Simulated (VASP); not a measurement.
Wanted: the native input for a VASP 6.6.1 run.

| Quantity | Value |
| --- | --- |
| Task | single point |
| Functional | LDA |
| Potentials or basis | VASP PAW LDA potentials, release 64 (Sb, Pd) |
| Cutoff | 520 eV |
| k mesh | 4 × 4 × 4 |
| Occupations | fermi-dirac, width 0.1 eV |
| Spin | no spin polarisation |
| Dipole correction | no |
| Further INCAR settings | ALGO = Normal; EDIFF = 1e-06; NBANDS = 26 |

The structure of SbPd3 lies in POSCAR:

```
SbPd3
1.0
   -0.0252000000      3.0739100000      3.3442500000
    3.1556400000     -0.0028600000      3.3219100000
    3.1509600000      3.0468900000      0.0018200000
Sb Pd
1 3
Direct
    0.4995600000      0.4978600000      0.5025400000
    0.7487797435      0.7490943598      0.7463433276
    0.2459100000      0.2551300000      0.2491000000
    0.9976200000      0.0051100000      0.9980000000
```

One way to write it, as run:

INCAR

```
SYSTEM = SbPd3
PREC     = Accurate       ! precision mode
ENCUT    = 520            ! plane-wave cutoff, eV
EDIFF    = 1E-6           ! SCF threshold, eV
ISMEAR   = -1             ! smearing method
SIGMA    = 0.1            ! smearing width, eV
LREAL    = .FALSE.        ! projectors in reciprocal space
LASPH    = .TRUE.         ! aspherical terms in the spheres
NELM     = 100            ! most SCF steps
ALGO     = Normal         ! electronic algorithm
ISIF     = 2              ! what is computed and relaxed
LWAVE    = .FALSE.        ! write WAVECAR
LCHARG   = .FALSE.        ! write CHGCAR
GGA      = CA             ! functional
NBANDS   = 26             ! bands
```

KPOINTS

```
regular mesh
0
G
  4 4 4
  0 0 0
```

Potentials or basis: VASP PAW LDA potentials, release 64 (Sb, Pd).

Command:

```console
$ cat potpaw_LDA.64/Sb/POTCAR potpaw_LDA.64/Pd/POTCAR > POTCAR
$ mpirun -np 1 vasp_std > vasp.out
```

Results of the run:

```json
{
  "Pressure": "-5.5 GPa",
  "Largest force": "0.141 eV/Å",
  "Band gap on the k mesh": "zero (an odd number of electrons rules out a gap without spin polarisation)"
}
```

Caveat: the k points lie up to 0.43 Å⁻¹ apart, too coarse for converged energies and pressures of a metal; spin-orbit coupling is left out, which moves the levels of the heavy elements.

It took 67 s on 1 thread of AMD EPYC 7R43 64-Core Processor (Zen 3), with other jobs on the host, peak memory 0.17 GiB.
